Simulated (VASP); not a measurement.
# HfH3F (R32) in VASP: single point with PBE

Aim: the single point of HfH3F with PBE.

Program: VASP 6.6.1. These are calculated values, not measurements. Logs are shortened: lines on timing, memory, paths and dates and some standing lists are left out, and cuts for length are marked.

## Step 1: The cell of the first run

Symmetry: R32, No. 155, trigonal system. The conventional cell has a = 4.754 Å, b = 4.754 Å, c = 7.673 Å, α = 90.00°, β = 90.00°, γ = 120.00°. Within 2.5 Å of Hf (site symmetry 32) lie 6 H at 1.88 Å. H (site symmetry 2) has 2 Hf at 1.88 Å and 2 F at 2.37 to 2.39 Å and 4 H at 2.38 Å within 2.5 Å. Within 3.1 Å of F (site symmetry 32) lie 12 H at 2.37 to 2.90 Å and 6 Hf at 3.03 Å.

The cell was generated, and may not be a known phase.

## Step 2: Single point, PBE

INCAR

```
SYSTEM = HfH3F
PREC = Accurate ; ENCUT = 600
EDIFF = 1E-6 ; ISMEAR = 0
SIGMA = 0.15 ; LREAL = .FALSE.
LASPH = .TRUE. ; NELM = 120
ALGO = Normal ; ISIF = 2
LWAVE = .FALSE. ; LCHARG = .TRUE.
GGA = PE ; LELF = .TRUE.
LVHAR = .TRUE. ; NBANDS = 18
GGA_COMPAT = .FALSE.
```

KPOINTS

```
regular mesh
0
G
  3 3 3
  0 0 0
```

POSCAR

```
HfH3F
1.0
    2.3767904015      1.3722405781      2.5576763371
   -2.3767904015      1.3722405781      2.5576763371
    0.0000000000     -2.7444811562      2.5576763371
Hf H F
1 3 1
Direct
    0.5000000000      0.5000000000      0.5000000000
    0.0000000000      0.4978224753      0.5021775247
    0.4978224753      0.5021775247      0.0000000000
    0.5021775247      0.0000000000      0.4978224753
    0.0000000000      0.0000000000      0.0000000000
```

Potentials or basis: VASP PAW PBE potentials, release 64 (Hf_pv, H, F).

Started as:

```bash
$ cat potpaw_PBE.64/Hf_pv/POTCAR potpaw_PBE.64/H/POTCAR potpaw_PBE.64/F/POTCAR > POTCAR
$ mpirun -np 1 vasp_std > vasp.out
```

OUTCAR:

```text
SYSTEM = HfH3F
   PREC = Accurate
   ENCUT = 600
   EDIFF = 1E-6
   ISMEAR = 0
   LREAL = .FALSE.
   LASPH = .TRUE.
   NELM = 120
   ISIF = 2
   GGA = PE

 ion  position               nearest neighbor table
   1  0.500  0.500  0.500-   3 1.88   3 1.88   4 1.88   2 1.88   4 1.88   2 1.88
   2  0.000  0.498  0.502-   1 1.88   1 1.88
   3  0.498  0.502  0.000-   1 1.88   1 1.88
   4  0.502  0.000  0.498-   1 1.88   1 1.88
   5  0.000  0.000  0.000-

  LATTYP: Found a trigonal (rhomboedric) cell.
 ALAT       =     3.7515177012
 COS(alpha) =     0.1972177423

  Lattice vectors:

 A1 = (   2.3767904015,   1.3722405781,   2.5576763371)
 A2 = (  -2.3767904015,   1.3722405781,   2.5576763371)
 A3 = (   0.0000000000,  -2.7444811562,   2.5576763371)

Analysis of symmetry for initial positions (statically):
=====================================================================
 Subroutine PRICEL returns:
 Original cell was already a primitive cell.

 Routine SETGRP: Setting up the symmetry group for a
 trigonal (rhombohedral) supercell.

 Subroutine GETGRP returns: Found  6 space group operations
 (whereof  6 operations were pure point group operations)
 out of a pool of 12 trial point group operations.

The static configuration has the point symmetry D_3 .

Analysis of symmetry for dynamics (positions and initial velocities):
=====================================================================
 Subroutine PRICEL returns:
 Original cell was already a primitive cell.

 Routine SETGRP: Setting up the symmetry group for a
 trigonal (rhombohedral) supercell.

 Subroutine GETGRP returns: Found  6 space group operations
 (whereof  6 operations were pure point group operations)
 out of a pool of 12 trial point group operations.

The dynamic configuration has the point symmetry D_3 .

 Subroutine INISYM returns: Found  6 space group operations
 (whereof  6 operations are pure point group operations),
 and found     1 'primitive' translations

----------------------------------------------------------------------------------------

                                     Primitive cell

  volume of cell :      50.0516

  direct lattice vectors                    reciprocal lattice vectors
     2.376790402  1.372240578  2.557676337     0.210367729  0.121455865  0.130326628
    -2.376790402  1.372240578  2.557676337    -0.210367729  0.121455865  0.130326628
     0.000000000 -2.744481156  2.557676337     0.000000000 -0.242911730  0.130326628

  length of vectors
     3.751517701  3.751517701  3.751517701     0.275664903  0.275664903  0.275664903

  position of ions in fractional coordinates (direct lattice)
     0.500000000  0.500000000  0.500000000
     1.000000000  0.497822475  0.502177525
     0.497822475  0.502177525  1.000000000
     0.502177525  1.000000000  0.497822475
     0.000000000  0.000000000  0.000000000

  ion indices of the primitive-cell ions
   primitive index   ion index
                 1           1
                 2           2
                 3           3
                 4           4
                 5           5

----------------------------------------------------------------------------------------

 KPOINTS: regular mesh

Automatic generation of k-mesh.
 Grid dimensions read from file:
 generate k-points for:    3    3    3

 Generating k-lattice:

  Cartesian coordinates                     Fractional coordinates (reciprocal lattice)
     0.070122576  0.040485288  0.043442209     0.333333333  0.000000000 -0.000000000
    -0.070122576  0.040485288  0.043442209     0.000000000  0.333333333 -0.000000000
     0.000000000 -0.080970577  0.043442209    -0.000000000 -0.000000000  0.333333333

  Length of vectors
     0.091888301  0.091888301  0.091888301

  Shift w.r.t. Gamma in fractional coordinates (k-lattice)
     0.000000000  0.000000000  0.000000000

 Subroutine IBZKPT returns following result:
 ===========================================

 Found      6 irreducible k-points:

 Following reciprocal coordinates:
            Coordinates               Weight
  0.000000  0.000000  0.000000      1.000000
  0.333333 -0.000000  0.000000      6.000000
  0.333333  0.333333  0.000000      6.000000
 -0.333333  0.333333  0.000000      6.000000
  0.333333  0.333333  0.333333      2.000000
 -0.333333  0.333333  0.333333      6.000000
   k-points           NKPTS =      6   k-points in BZ     NKDIM =      6   number of bands    NBANDS=     18
   number of dos      NEDOS =    301   number of ions     NIONS =      5
   total plane-waves  NPLWV =  27000
   dimension x,y,z NGX =    30 NGY =   30 NGZ =   30
   dimension x,y,z NGXF=    60 NGYF=   60 NGZF=   60
   ions per type =               1   3   1
   NGX,Y,Z   is equivalent  to a cutoff of  13.29, 13.29, 13.29 a.u.
   NGXF,Y,Z  is equivalent  to a cutoff of  26.59, 26.59, 26.59 a.u.
 SYSTEM =  HfH3F
   PREC   = accura    normal or accurate (medium, high low for compatibility)
   ISTART =      0    job   : 0-new  1-cont  2-samecut
   ICHARG =      2    charge: 1-file 2-atom 10-const
   ISPIN  =      1    spin polarized calculation?
   LNONCOLLINEAR =      F non collinear calculations
   LSORBIT =      F    spin-orbit coupling
   LASPH  =      T    aspherical Exc in radial PAW
   ENCUT  =  600.0 eV  44.10 Ry    6.64 a.u.   7.49  7.49  7.49*2*pi/ulx,y,z
   NELM   =    120;   NELMIN=  2; NELMDL= -5     # of ELM steps
   EDIFF  = 0.1E-05   stopping-criterion for ELM
   LREAL  =      F    real-space projection
   EDIFFG = 0.1E-04   stopping-criterion for IOM
   NSW    =      0    number of steps for IOM
   IBRION =     -1    ionic relax: 0-MD 1-quasi-New 2-CG
   NFREE  =      0    steps in history (QN), initial steepest desc. (CG)
   ISIF   =      2    stress and relaxation
   ISYM   =      2    0-nonsym 1-usesym 2-fastsym
   POTIM  = 0.5000    time-step for ionic-motion
   TEBEG  =    0.0;   TEEND  =   0.0 temperature during run
   PSTRESS=    0.0 pullay stress
   NELECT =      20.0000    total number of electrons
   NUPDOWN=      -1.0000    fix difference up-down
   EMIN   =  10.00;   EMAX   =-10.00  energy-range for DOS
   EFERMI =   0.00;   METHOD = LEGACY
   ISMEAR =     0;   SIGMA  =   0.15  broadening in eV -4-tet -1-fermi 0-gaus
   EFERMI_NEDOS =   21; number of points for ismear=-14 and -15
   IALGO  =     38    algorithm
   IMIX   =      4    mixing-type and parameters
     AMIX     =   0.40;   BMIX     =  1.00
     AMIX_MAG =   1.60;   BMIX_MAG =  1.00
  volume/ion in A,a.u.               =      10.01        67.55
  Fermi-wavevector in a.u.,A,eV,Ry     =   1.205810  2.278650 19.782564  1.453977
  Thomas-Fermi vector in A             =   2.341495
   LORBIT       =      0    0 simple, 1 ext, 2 COOP (PROOUT), +10 PAW based schemes
   GGA     = PE    functional components
   LHFCALC =     F    Hartree Fock is set to
   AEXX    =    0.0000 exact exchange contribution
   IVDW    =     0    specifies the selected vdW correction
   LEPSILON=     F    determine dielectric tensor
   LRPA    =     F    only Hartree local field effects (RPA)
 non-spin polarized calculation
 Gauss-broadening in eV      SIGMA  =   0.15
  energy-cutoff  :      600.00
  volume of cell :       50.05
 maximum number of plane-waves:      1697
 NGX is ok and might be reduce to    30
   NGX = 15   NGY = 15   NGZ = 15

 number of electron      19.9999993 magnetization

 Free energy of the ion-electron system (eV)
  ---------------------------------------------------
  ext. energy  EPLUGINS =         0.00000000
  ---------------------------------------------------
  free energy    TOTEN  =       -24.50204836 eV

  energy without entropy =      -24.50204836  energy(sigma->0) =      -24.50204836

 E-fermi :   0.3621     XC(G=0):  -9.6146

 val. band max:       -0.3555121308   @ k =   0.3333   0.3333   0.0000
 cond. band min:       2.3851874219   @ k =   0.3333   0.3333   0.0000
 fundamental gap:      2.7406995527
 Fermi energy:         0.3621224774

 k-point     1 :       0.0000    0.0000    0.0000
  band No.  band energies     occupation
      1     -30.2440      2.00000
      2     -30.2440      2.00000
      3     -30.0339      2.00000
      4     -20.2735      2.00000
      5      -5.5425      2.00000
      6      -3.2883      2.00000
[... 10 lines left out ...]
     17      12.9886      0.00000
     18      13.8578      0.00000

 k-point     2 :       0.3333   -0.0000    0.0000
  band No.  band energies     occupation
      1     -30.3005      2.00000
      2     -30.2404      2.00000
      3     -30.0626      2.00000
      4     -20.2343      2.00000
      5      -5.5191      2.00000
      6      -3.4478      2.00000
[... 10 lines left out ...]
     17      11.1680      0.00000
     18      13.1390      0.00000

 k-point     3 :       0.3333    0.3333    0.0000
  band No.  band energies     occupation
      1     -30.3071      2.00000
      2     -30.2746      2.00000
      3     -30.0971      2.00000
      4     -20.2242      2.00000
      5      -4.5262      2.00000
      6      -3.1375      2.00000
[... 10 lines left out ...]
     17      12.7038      0.00000
     18      13.0892      0.00000

 k-point     4 :      -0.3333    0.3333    0.0000
  band No.  band energies     occupation
      1     -30.3104      2.00000
      2     -30.2740      2.00000
      3     -30.0967      2.00000
      4     -20.2168      2.00000
      5      -4.7983      2.00000
      6      -3.3696      2.00000
[... 10 lines left out ...]
     17      11.5818      0.00000
     18      12.9059      0.00000

 k-point     5 :       0.3333    0.3333    0.3333
  band No.  band energies     occupation
      1     -30.3018      2.00000
      2     -30.3014      2.00000
      3     -30.1480      2.00000
      4     -20.2064      2.00000
      5      -3.5952      2.00000
      6      -2.4345      2.00000
[... 10 lines left out ...]
     17      12.5757      0.00000
     18      13.0274      0.00000

 k-point     6 :      -0.3333    0.3333    0.3333
  band No.  band energies     occupation
      1     -30.3054      2.00000
      2     -30.3025      2.00000
      3     -30.1468      2.00000
      4     -20.2037      2.00000
      5      -3.6504      2.00000
      6      -2.7506      2.00000
[... 10 lines left out ...]
     17      12.4602      0.00000
     18      13.0111      0.00000

------------------------ aborting loop because EDIFF is reached ----------------------------------------

  FORCE on cell =-STRESS in cart. coord.  units (eV):
  Direction    XX          YY          ZZ          XY          YZ          ZX
  --------------------------------------------------------------------------------------
  -------------------------------------------------------------------------------------
  Total       -0.1498071     -0.1498071     -0.1990083      0.0000000     -0.0000000     -0.0000000
  in kB       -4.7954007     -4.7954007     -6.3703561      0.0000000     -0.0000000     -0.0000000
  external PRESSURE =      -5.3203858 kB  Pullay stress =       0.0000000 kB

 VOLUME and BASIS-vectors are now :
 -----------------------------------------------------------------------------
  energy-cutoff  :      600.00
  volume of cell :       50.05
      direct lattice vectors                 reciprocal lattice vectors
     2.376790402  1.372240578  2.557676337     0.210367729  0.121455865  0.130326628
    -2.376790402  1.372240578  2.557676337    -0.210367729  0.121455865  0.130326628
     0.000000000 -2.744481156  2.557676337     0.000000000 -0.242911730  0.130326628

 POSITION                                       TOTAL-FORCE (eV/Angst)
 -----------------------------------------------------------------------------------
      0.00000      0.00000      3.83651         0.000000     -0.000000      0.000000
     -1.18322     -0.69508      2.55768        -0.004334      0.007507      0.000000
     -0.01035      1.37224      2.55768         0.008668     -0.000000     -0.000000
      1.19357     -0.67716      2.55768        -0.004334     -0.007507      0.000000
      0.00000      0.00000      0.00000         0.000000     -0.000000      0.000000
 -----------------------------------------------------------------------------------
    total drift:                                0.000000      0.000000      0.000000

  FREE ENERGIE OF THE ION-ELECTRON SYSTEM (eV)
  ---------------------------------------------------
  free  energy   TOTEN  =       -24.5020483604 eV

  energy  without entropy=      -24.5020483604  energy(sigma->0) =      -24.50204836
```

Wall time 12 s (1 thread of Intel Xeon 8481C, shared host); peak memory 0.17 GiB.

What came out:

```yaml
Free_energy: -24.5020 eV
Pressure: -0.5 GPa
Largest_force: 0.009 eV/Å
Band_gap_on_the_k_mesh: 2.74 eV
```

Forces in eV/Å, atoms in the order of the input:
```
Hf   0.000  0.000  0.000
H   -0.004  0.008  0.000
H    0.009  0.000  0.000
H   -0.004 -0.008  0.000
F    0.000  0.000  0.000
```

Stress tensor (GPa, compression positive):
```
-0.48  0.00  0.00
 0.00 -0.48  0.00
 0.00  0.00 -0.64
```

Levels at points of the mesh, in eV from the valence-band top:
```
           k point  band 7  band 8  band 9  band 10  band 11  band 12  band 13  band 14
(0.00, 0.00, 0.00)   -2.93   -1.53   -1.53    -1.23     4.49     4.49     4.63    10.01
```

Caveat: the k points lie up to 0.58 Å⁻¹ apart; spin-orbit coupling is left out, which moves the levels of the heavy elements. A k mesh can miss the band edges.
